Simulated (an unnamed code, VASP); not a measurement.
## One calculation of TiSi3O8, two programs

```xyz
12
Lattice="3.0577 -3.0057 0.0000 3.0577 3.0057 0.0000 0.0000 0.0000 5.5039" Properties=species:S:1:pos:R:3 pbc="T T T"
Si    3.0577    0.0000    0.0000
Si    0.0000    0.0000    4.1605
Si    0.0000    0.0000    1.3434
O     1.1895    0.0000    0.0000
O     4.9259    0.0000    0.0000
O     3.0577   -1.2079    4.2268
O     3.0577    1.2079    4.2268
O     1.1102    0.0000    2.7520
O     5.0051    0.0000    2.7520
O     3.0577   -1.2079    1.2771
O     3.0577    1.2079    1.2771
Ti    3.0577    0.0000    2.7520
```

Alike in both runs: task single point; functional PBE; k mesh 6 × 6 × 6; occupations fermi-dirac, width 0.02 eV; no spin polarisation.

|  | VASP | unnamed code |
| --- | --- | --- |
| version | VASP 6.6.1 | unnamed code |
| potentials or method | VASP PAW PBE potentials, release 64 (Si, O, Ti_sv) | plane waves, PAW |
| plane-wave cutoff (eV) | 520 | 420 |
| valence electrons in the cell | 72 | 72 |

|  | VASP | unnamed code | unnamed code less VASP |
| --- | --- | --- | --- |
| gap on the k mesh at the Fermi level (eV) | 1.76 | 1.79 | +0.027 |
| pressure (GPa) | 8.6 | 8.3 | -0.33 |
| rms of the force components (eV/Å) | 0.050 | 0.049 | -0.0014 |

How long it took:

|  | VASP | unnamed code |
| --- | --- | --- |
| wall time | not given | 8.7 s |
| run on | 1 core | 2 threads |
| processor | Intel Xeon Platinum 8488C (Sapphire Rapids) | AMD EPYC 7R13 (Zen 3) |
| GPUs | none | 1 NVIDIA H100 GPU |
| launch command | `mpirun -np 1 vasp_std > vasp.out` | not recorded |

Each run was timed once on a host shared with other jobs, which can slow it. A run may also have computed things that aren't shown. The unnamed code was a development build. These times show the scale of the cost.
